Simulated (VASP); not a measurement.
Wanted: the native input for a VASP 6.6.1 run.

```
Task                   : single point
Functional             : LDA
Potentials or basis    : VASP PAW PBE potentials, release 64 (Ho, O)
Cutoff                 : 600 eV
k mesh                 : 7 × 7 × 6
Occupations            : gaussian, width 0.05 eV
Spin                   : collinear spin, ferromagnetic start
Starting moments       : [3.62, -0.03] μB
Fixed moment           : 3 μB
Hubbard terms          : Ho f U = 1.0 eV
Dipole correction      : no
Further INCAR settings : ALGO = Normal; EDIFF = 1e-06; NBANDS = 24
```

The structure of HoO lies in POSCAR:

```
HoO
1.0
    3.0640300800      0.0000000000      0.0000000000
   -1.5320150400      2.6535278900      0.0000000000
    0.0000000000      0.0000000000      2.9903415500
Ho O
1 1
Direct
    0.0000000000      0.0000000000      0.0000000000
    0.6666666667      0.3333333333      0.5000000000
```

One way to write it, as run:

INCAR

```
PREC = Accurate
ENCUT = 600
EDIFF = 1E-6
ISMEAR = 0
SIGMA = 0.05
LREAL = F
LASPH = T
NELM = 200
ALGO = Normal
ISIF = 2
LWAVE = F
LCHARG = F
ISPIN = 2
MAGMOM = 3.62 -0.03
LORBIT = 11
NUPDOWN = 3.0
LMAXMIX = 6
LDAU = T
LDAUTYPE = 2
LDAUL = 3 -1
LDAUU = 1 0
LDAUJ = 0 0
LDAUPRINT = 1
GGA = CA
NBANDS = 24
GGA_COMPAT = F
```

KPOINTS

```
regular mesh
0
Gamma
  7 7 6
```

Potentials or basis: VASP PAW PBE potentials, release 64 (Ho, O).

Run with:

```console
$ cat potpaw_PBE.64/Ho/POTCAR potpaw_PBE.64/O/POTCAR > POTCAR
$ mpirun -np 1 vasp_std > vasp.out
```

It gave:

The pressure is 18.8 GPa and the net moment is 3.00 μB per cell. The site moments are Ho +3.18; O -0.01 μB and the valence electrons inside the program's atomic spheres are Ho 18.86; O 5.03.

Caveat: the magnetic or orbital state may not be the lowest; the stress differs along the axes, from 13 to 22 GPa; the PAW data sets were made with another functional, which shifts forces and pressure a little; the total moment is fixed, so each spin has its own Fermi level and the state may be an excited one.

Run time: 43 s on 1 thread of Intel Xeon 8481C, on a shared host, peak memory 0.17 GiB.
